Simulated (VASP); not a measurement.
# MnSi (P2_13) in VASP: a series of runs

MnSi is run at these levels: PBE+U; tasks: single point.

All numbers are computed with VASP 6.6.1; they aren't measurements. Logs are shortened: lines on timing, memory, paths and dates and some standing lists are left out, and cuts for length are marked.

**1. The cell of the first run**

The structure is cubic, space group P2_13 (No. 198). Conventional cell: a = 4.558 Å, b = 4.558 Å, c = 4.558 Å, α = 90.00°, β = 90.00°, γ = 90.00°. Mn (site symmetry 3) has 7 Si at 2.31 to 2.54 Å and 6 Mn at 2.80 Å within 3.1 Å. Si (site symmetry 3) has 7 Mn at 2.31 to 2.54 Å and 6 Si at 2.82 Å within 3.1 Å.

**2. Single point, PBE+U, collinear spin, zero start**

Input file INCAR:

```
SYSTEM = MnSi
PREC = Accurate
ENCUT = 520
EDIFF = 1E-6
ISMEAR = 0
SIGMA = 0.05
LREAL = .FALSE.
LASPH = .TRUE.
NELM = 150
ALGO = Normal
ISIF = 2
LWAVE = .FALSE.
LCHARG = .FALSE.
ISPIN = 2
MAGMOM = 0 0 0 0 0 0 0 0
LORBIT = 11
NUPDOWN = 0.0
LMAXMIX = 4
LDAU = .TRUE.
LDAUTYPE = 2
LDAUL = 2 -1
LDAUU = 3.9 0
LDAUJ = 0 0
LDAUPRINT = 1
GGA = PE
NBANDS = 48
```

Input file KPOINTS:

```
regular mesh
0
G
  5 5 5
  0 0 0
```

Input file POSCAR:

```
MnSi
1.0
    4.5580000000      0.0000000000      0.0000000000
    0.0000000000      4.5580000000      0.0000000000
    0.0000000000      0.0000000000      4.5580000000
Mn Si
4 4
Direct
    0.1380000000      0.1380000000      0.1380000000
    0.3620000000      0.8620000000      0.6380000000
    0.6380000000      0.3620000000      0.8620000000
    0.8620000000      0.6380000000      0.3620000000
    0.8450000000      0.8450000000      0.8450000000
    0.6550000000      0.1550000000      0.3450000000
    0.3450000000      0.6550000000      0.1550000000
    0.1550000000      0.3450000000      0.6550000000
```

Potentials or basis: VASP PAW PBE potentials, release 64 (Mn_pv, Si).

Run with:

```bash
$ cat potpaw_PBE.64/Mn_pv/POTCAR potpaw_PBE.64/Si/POTCAR > POTCAR
$ mpirun -np 1 vasp_std > vasp.out
```

OUTCAR:

```text
SYSTEM = MnSi
   PREC = Accurate
   ENCUT = 520
   EDIFF = 1E-6
   ISMEAR = 0
   LREAL = .FALSE.
   LASPH = .TRUE.
   NELM = 150
   ISIF = 2
   ISPIN = 2
   LORBIT = 11
   NUPDOWN = 0.0
   GGA = PE

 ion  position               nearest neighbor table
   1  0.138  0.138  0.138-   5 2.31   6 2.40   7 2.40   8 2.40   7 2.54   8 2.54   6 2.54   3 2.80
                             4 2.80   2 2.80   2 2.80   4 2.80   3 2.80
   2  0.362  0.862  0.638-   6 2.31   5 2.40   7 2.40   8 2.40   7 2.54   8 2.54   5 2.54   1 2.80
                             1 2.80   3 2.80   3 2.80   4 2.80   4 2.80
   3  0.638  0.362  0.862-   7 2.31   6 2.40   5 2.40   8 2.40   8 2.54   6 2.54   5 2.54   1 2.80
                             4 2.80   2 2.80   2 2.80   4 2.80   1 2.80
   4  0.862  0.638  0.362-   8 2.31   6 2.40   7 2.40   5 2.40   6 2.54   5 2.54   7 2.54   1 2.80
                             3 2.80   2 2.80   1 2.80   2 2.80   3 2.80
   5  0.845  0.845  0.845-   1 2.31   2 2.40   3 2.40   4 2.40   3 2.54   4 2.54   2 2.54   6 2.82
                             7 2.82   8 2.82   6 2.82   8 2.82   7 2.82
   6  0.655  0.155  0.345-   2 2.31   1 2.40   3 2.40   4 2.40   3 2.54   4 2.54   1 2.54   8 2.82
                             5 2.82   5 2.82   7 2.82   7 2.82   8 2.82
   7  0.345  0.655  0.155-   3 2.31   2 2.40   1 2.40   4 2.40   4 2.54   2 2.54   1 2.54   8 2.82
                             5 2.82   8 2.82   6 2.82   6 2.82   5 2.82
   8  0.155  0.345  0.655-   4 2.31   2 2.40   3 2.40   1 2.40   2 2.54   1 2.54   3 2.54   7 2.82
                             5 2.82   7 2.82   5 2.82   6 2.82   6 2.82

  LATTYP: Found a simple cubic cell.
 ALAT       =     4.5580000000

  Lattice vectors:

 A1 = (   4.5580000000,   0.0000000000,   0.0000000000)
 A2 = (   0.0000000000,   4.5580000000,   0.0000000000)
 A3 = (   0.0000000000,   0.0000000000,   4.5580000000)

Analysis of symmetry for initial positions (statically):
=====================================================================
 Subroutine PRICEL returns:
 Original cell was already a primitive cell.

 Routine SETGRP: Setting up the symmetry group for a
 simple cubic supercell.

 Subroutine GETGRP returns: Found 12 space group operations
 (whereof  3 operations were pure point group operations)
 out of a pool of 48 trial point group operations.

The static configuration has the point symmetry C_3 .
 The point group associated with its full space group is T   .

Analysis of symmetry for dynamics (positions and initial velocities):
=====================================================================
 Subroutine PRICEL returns:
 Original cell was already a primitive cell.

 Routine SETGRP: Setting up the symmetry group for a
 simple cubic supercell.

 Subroutine GETGRP returns: Found 12 space group operations
 (whereof  3 operations were pure point group operations)
 out of a pool of 48 trial point group operations.

The dynamic configuration has the point symmetry C_3 .
 The point group associated with its full space group is T   .

Analysis of structural, dynamic, and magnetic symmetry:
=====================================================================
 Subroutine PRICEL returns:
 Original cell was already a primitive cell.

 Routine SETGRP: Setting up the symmetry group for a
 simple cubic supercell.

 Subroutine GETGRP returns: Found 12 space group operations
 (whereof  3 operations were pure point group operations)
 out of a pool of 48 trial point group operations.

The overall configuration has the point symmetry C_3 .
 The point group associated with its full space group is T   .

 Subroutine INISYM returns: Found 12 space group operations
 (whereof  3 operations are pure point group operations),
 and found     1 'primitive' translations

----------------------------------------------------------------------------------------

                                     Primitive cell

  volume of cell :      94.6941

  direct lattice vectors                    reciprocal lattice vectors
     4.558000000  0.000000000  0.000000000     0.219394471  0.000000000  0.000000000
     0.000000000  4.558000000  0.000000000     0.000000000  0.219394471  0.000000000
     0.000000000  0.000000000  4.558000000     0.000000000  0.000000000  0.219394471

  length of vectors
     4.558000000  4.558000000  4.558000000     0.219394471  0.219394471  0.219394471

  position of ions in fractional coordinates (direct lattice)
     0.138000000  0.138000000  0.138000000
     0.362000000  0.862000000  0.638000000
     0.638000000  0.362000000  0.862000000
     0.862000000  0.638000000  0.362000000
     0.845000000  0.845000000  0.845000000
     0.655000000  0.155000000  0.345000000
     0.345000000  0.655000000  0.155000000
[... 71 lines left out ...]
   LREAL  =      F    real-space projection
   EDIFFG = 0.1E-04   stopping-criterion for IOM
   NSW    =      0    number of steps for IOM
   IBRION =     -1    ionic relax: 0-MD 1-quasi-New 2-CG
   NFREE  =      0    steps in history (QN), initial steepest desc. (CG)
   ISIF   =      2    stress and relaxation
   ISYM   =      2    0-nonsym 1-usesym 2-fastsym
   POTIM  = 0.5000    time-step for ionic-motion
   TEBEG  =    0.0;   TEEND  =   0.0 temperature during run
   PSTRESS=    0.0 pullay stress
   NELECT =      68.0000    total number of electrons
   NUPDOWN=       0.0000    fix difference up-down
   EMIN   =  10.00;   EMAX   =-10.00  energy-range for DOS
   EFERMI =   0.00;   METHOD = LEGACY
   ISMEAR =     0;   SIGMA  =   0.05  broadening in eV -4-tet -1-fermi 0-gaus
   EFERMI_NEDOS =   21; number of points for ismear=-14 and -15
   IALGO  =     38    algorithm
   IMIX   =      4    mixing-type and parameters
     AMIX     =   0.40;   BMIX     =  1.00
     AMIX_MAG =   1.60;   BMIX_MAG =  1.00
  volume/ion in A,a.u.               =      11.84        79.88
  Fermi-wavevector in a.u.,A,eV,Ry     =   1.466010  2.770356 29.241426  2.149184
  Thomas-Fermi vector in A             =   2.581798
   LORBIT       =     11    0 simple, 1 ext, 2 COOP (PROOUT), +10 PAW based schemes
 LDA+U is selected, type is set to LDAUTYPE =  2
   angular momentum for each species LDAUL =     2   -1
   U (eV)           for each species LDAUU =   3.9  0.0
   J (eV)           for each species LDAUJ =   0.0  0.0
   GGA     = PE    functional components
   LHFCALC =     F    Hartree Fock is set to
   AEXX    =    0.0000 exact exchange contribution
   IVDW    =     0    specifies the selected vdW correction
   LEPSILON=     F    determine dielectric tensor
   LRPA    =     F    only Hartree local field effects (RPA)
 spin polarized calculation
 Gauss-broadening in eV      SIGMA  =   0.05
  energy-cutoff  :      520.00
  volume of cell :       94.69
 maximum number of plane-waves:      2569
 NGX is ok and might be reduce to    36

 number of electron      68.0000077 magnetization      -0.0000000

atom =   1  type =  1  l = 2

 onsite density matrix

spin component  1
[... 116 lines left out ...]
  o =  0.4153  v =  0.4204 -0.6258  0.4399 -0.2053 -0.4427  0.0000  0.0000  0.0000  0.0000  0.0000      0.0000  0.0000  0.0000  0.0000  0.0000  0.0000  0.0000  0.0000  0.0000  0.0000
  o =  0.4153  v = -0.4798 -0.1242 -0.4427 -0.6040 -0.4399  0.0000  0.0000  0.0000  0.0000  0.0000      0.0000  0.0000  0.0000  0.0000  0.0000  0.0000  0.0000  0.0000  0.0000  0.0000
  o =  0.4153  v =  0.0000  0.0000  0.0000  0.0000  0.0000  0.1416 -0.6095  0.1758 -0.4679 -0.5988      0.0000  0.0000  0.0000  0.0000  0.0000  0.0000  0.0000  0.0000  0.0000  0.0000
  o =  0.4153  v =  0.0000  0.0000  0.0000  0.0000  0.0000 -0.6220  0.1884 -0.5988 -0.4336 -0.1758      0.0000  0.0000  0.0000  0.0000  0.0000  0.0000  0.0000  0.0000  0.0000  0.0000
  o =  0.5569  v =  0.0000  0.0000  0.0000  0.0000  0.0000  0.0466 -0.4628 -0.1194 -0.4162  0.7722      0.0000  0.0000  0.0000  0.0000  0.0000  0.0000  0.0000  0.0000  0.0000  0.0000
  o =  0.5569  v =  0.0000  0.0000  0.0000  0.0000  0.0000  0.5074 -0.2134 -0.7722  0.2941 -0.1194      0.0000  0.0000  0.0000  0.0000  0.0000  0.0000  0.0000  0.0000  0.0000  0.0000
  o =  0.5569  v =  0.4911 -0.3633 -0.7646  0.1278  0.1609  0.0000  0.0000  0.0000  0.0000  0.0000      0.0000  0.0000  0.0000  0.0000  0.0000  0.0000  0.0000  0.0000  0.0000  0.0000
  o =  0.5569  v = -0.1360 -0.3573  0.1609 -0.4933  0.7646  0.0000  0.0000  0.0000  0.0000  0.0000      0.0000  0.0000  0.0000  0.0000  0.0000  0.0000  0.0000  0.0000  0.0000  0.0000
  o =  0.7174  v =  0.0000  0.0000  0.0000  0.0000  0.0000 -0.5774 -0.5774 -0.0000  0.5774 -0.0000      0.0000  0.0000  0.0000  0.0000  0.0000  0.0000  0.0000  0.0000  0.0000  0.0000
  o =  0.7174  v =  0.5774  0.5774 -0.0000 -0.5774  0.0000  0.0000  0.0000  0.0000  0.0000  0.0000      0.0000  0.0000  0.0000  0.0000  0.0000  0.0000  0.0000  0.0000  0.0000  0.0000

 number of electron      68.0000077 magnetization       0.0000000

 Free energy of the ion-electron system (eV)
  ---------------------------------------------------
  ext. energy  EPLUGINS =         0.00000000
  ---------------------------------------------------
  free energy    TOTEN  =       -42.23545491 eV

  energy without entropy =      -42.22354100  energy(sigma->0) =      -42.22949796

 E-fermi :  10.6090     XC(G=0): -12.6889

 val. band max:       10.6079538917   @ k =   0.4000   0.4000   0.2000
 cond. band min:      10.6299555850   @ k =   0.4000   0.0000   0.0000
 fundamental gap:      0.0220016933
 Fermi energy:        10.6090527734

 spin component 1

 k-point     1 :       0.0000    0.0000    0.0000
  band No.  band energies     occupation
      1     -36.9788      1.00000
      2     -36.9788      1.00000
      3     -36.9788      1.00000
      4     -36.9226      1.00000
      5     -36.9226      1.00000
      6     -36.9226      1.00000
[... 528 lines left out ...]
     45      16.3364      0.00000
     46      16.6362      0.00000
 Fermi energy:        10.6090359415

 spin component 2

 k-point     1 :       0.0000    0.0000    0.0000
  band No.  band energies     occupation
      1     -36.9788      1.00000
      2     -36.9788      1.00000
      3     -36.9788      1.00000
      4     -36.9226      1.00000
      5     -36.9226      1.00000
      6     -36.9226      1.00000
[... 528 lines left out ...]
     45      16.3364      0.00000
     46      16.6362      0.00000
 [bands above 46 left out]

------------------------ aborting loop because EDIFF is reached ----------------------------------------

  FORCE on cell =-STRESS in cart. coord.  units (eV):
  Direction    XX          YY          ZZ          XY          YZ          ZX
  --------------------------------------------------------------------------------------
  -------------------------------------------------------------------------------------
  Total       -5.0118858     -5.0118858     -5.0118858      0.0000000      0.0000000      0.0000000
  in kB      -84.7986212    -84.7986212    -84.7986212      0.0000000      0.0000000      0.0000000
  external PRESSURE =     -84.7986212 kB  Pullay stress =       0.0000000 kB

 VOLUME and BASIS-vectors are now :
 -----------------------------------------------------------------------------
  energy-cutoff  :      520.00
  volume of cell :       94.69
      direct lattice vectors                 reciprocal lattice vectors
     4.558000000  0.000000000  0.000000000     0.219394471  0.000000000  0.000000000
     0.000000000  4.558000000  0.000000000     0.000000000  0.219394471  0.000000000
     0.000000000  0.000000000  4.558000000     0.000000000  0.000000000  0.219394471

 POSITION                                       TOTAL-FORCE (eV/Angst)
 -----------------------------------------------------------------------------------
      0.62900      0.62900      0.62900        -0.181072     -0.181072     -0.181072
      1.65000      3.92900      2.90800         0.181072      0.181072     -0.181072
      2.90800      1.65000      3.92900        -0.181072      0.181072      0.181072
      3.92900      2.90800      1.65000         0.181072     -0.181072      0.181072
      3.85151      3.85151      3.85151         0.070489      0.070489      0.070489
      2.98549      0.70649      1.57251        -0.070489     -0.070489      0.070489
      1.57251      2.98549      0.70649         0.070489     -0.070489     -0.070489
      0.70649      1.57251      2.98549        -0.070489      0.070489     -0.070489
 -----------------------------------------------------------------------------------
    total drift:                               -0.000001     -0.000001      0.000000

  FREE ENERGIE OF THE ION-ELECTRON SYSTEM (eV)
  ---------------------------------------------------
  free  energy   TOTEN  =       -42.2354549076 eV

  energy  without entropy=      -42.2235410045  energy(sigma->0) =      -42.22949796

 total charge

# of ion       s       p       d       tot
------------------------------------------
    1        0.323   6.364   5.287  11.974
    2        0.323   6.364   5.287  11.974
    3        0.323   6.364   5.287  11.974
    4        0.323   6.364   5.287  11.974
    5        0.738   0.883   0.000   1.621
    6        0.738   0.883   0.000   1.621
    7        0.738   0.883   0.000   1.621
    8        0.738   0.883   0.000   1.621
--------------------------------------------------
tot          4.245  28.987  21.149  54.381

 magnetization (x)

# of ion       s       p       d       tot
------------------------------------------
    1       -0.000   0.000   0.000   0.000
    2       -0.000   0.000   0.000   0.000
    3       -0.000   0.000   0.000   0.000
    4       -0.000   0.000   0.000   0.000
    5       -0.000   0.000   0.000  -0.000
    6       -0.000   0.000   0.000  -0.000
    7       -0.000   0.000   0.000  -0.000
    8       -0.000   0.000   0.000  -0.000
--------------------------------------------------
tot         -0.000   0.000   0.000   0.000
```

Run time: 4.5 min. Hardware: 1 thread of Oxide Virtual Turin-like, shared host; peak memory 0.23 GiB.

What came out:

```yaml
Free_energy: -42.2355 eV
Pressure: -8.5 GPa
Largest_force: 0.314 eV/Å
Net_moment: 0.00 μB per cell
Valence_electrons_inside_the_program's_atomic_spheres: Mn 11.97; Si 1.62
```

Forces in eV/Å, atoms in the order of the input:
```
Mn  -0.181 -0.181 -0.181
Mn   0.181  0.181 -0.181
Mn  -0.181  0.181  0.181
Mn   0.181 -0.181  0.181
Si   0.070  0.070  0.070
Si  -0.070 -0.070  0.070
Si   0.070 -0.070 -0.070
Si  -0.070  0.070 -0.070
```

Eigenvalues of the final occupation matrices:
| site | spin | trace | eigenvalues |
| --- | --- | --- | --- |
| site 1 d | 1 | 2.66 | 0.42 0.42 0.56 0.56 0.72 |
| site 1 d | 2 | 2.66 | 0.42 0.42 0.56 0.56 0.72 |
| site 2 d | 1 | 2.66 | 0.42 0.42 0.56 0.56 0.72 |
| site 2 d | 2 | 2.66 | 0.42 0.42 0.56 0.56 0.72 |
| site 3 d | 1 | 2.66 | 0.42 0.42 0.56 0.56 0.72 |
| site 3 d | 2 | 2.66 | 0.42 0.42 0.56 0.56 0.72 |
| site 4 d | 1 | 2.66 | 0.42 0.42 0.56 0.56 0.72 |
| site 4 d | 2 | 2.66 | 0.42 0.42 0.56 0.56 0.72 |

Caveat: the cell stands under tension; the total moment is fixed, so each spin has its own Fermi level; the U is typed as a test and isn't derived for this compound.

**3. Single point, PBE+U, collinear spin, ferromagnetic start**

Changes to INCAR since step 2:

```diff
@@ -14,5 +14,5 @@
 ISPIN = 2
-MAGMOM = 0 0 0 0 0 0 0 0
+MAGMOM = 1.5 1.5 1.5 1.5 0 0 0 0
 LORBIT = 11
-NUPDOWN = 0.0
+NUPDOWN = 6.0
 LMAXMIX = 4
```

Input file KPOINTS:

```
Automatic mesh
0
G
  5 5 5
  0 0 0
```

POSCAR is that of step 2.

Potentials or basis: VASP PAW PBE potentials, release 64 (Mn_pv, Si).

Run with:

```bash
$ cat potpaw_PBE.64/Mn_pv/POTCAR potpaw_PBE.64/Si/POTCAR > POTCAR
$ mpirun -np 1 vasp_std > vasp.out
```

It took 3 min on 1 thread of Oxide Virtual Turin-like, shared host; peak memory 0.24 GiB.

The run converged. Its results:

```
Free energy                                           : -44.6547 eV
Pressure                                              : 2.0 GPa
Largest force                                         : 0.362 eV/Å
Net moment                                            : 6.00 μB per cell
Site moments                                          : Mn +1.87; Si -0.17 μB
Valence electrons inside the program's atomic spheres : Mn 11.97; Si 1.64
```

Forces in eV/Å, atoms in the order of the input:
```
Mn  -0.209 -0.209 -0.209
Mn   0.209  0.209 -0.209
Mn  -0.209  0.209  0.209
Mn   0.209 -0.209  0.209
Si   0.171  0.171  0.171
Si  -0.171 -0.171  0.171
Si   0.171 -0.171 -0.171
Si  -0.171  0.171 -0.171
```

Eigenvalues of the final occupation matrices:
```tsv
site	spin	trace	eigenvalues
site 1 d	1	3.60	0.62 0.62 0.76 0.80 0.80
site 1 d	2	1.71	0.20 0.20 0.38 0.38 0.54
site 2 d	1	3.60	0.62 0.62 0.76 0.80 0.80
site 2 d	2	1.71	0.20 0.20 0.38 0.38 0.54
site 3 d	1	3.60	0.62 0.62 0.76 0.80 0.80
site 3 d	2	1.71	0.20 0.20 0.38 0.38 0.54
site 4 d	1	3.60	0.62 0.62 0.76 0.80 0.80
site 4 d	2	1.71	0.20 0.20 0.38 0.38 0.54
```

Caveat: the total moment is fixed, so each spin has its own Fermi level and the state may be an excited one; the U is typed as a test and isn't derived for this compound. The state reached can hang on the start; a lower one may exist.

(Continued in part 2 of 2.)
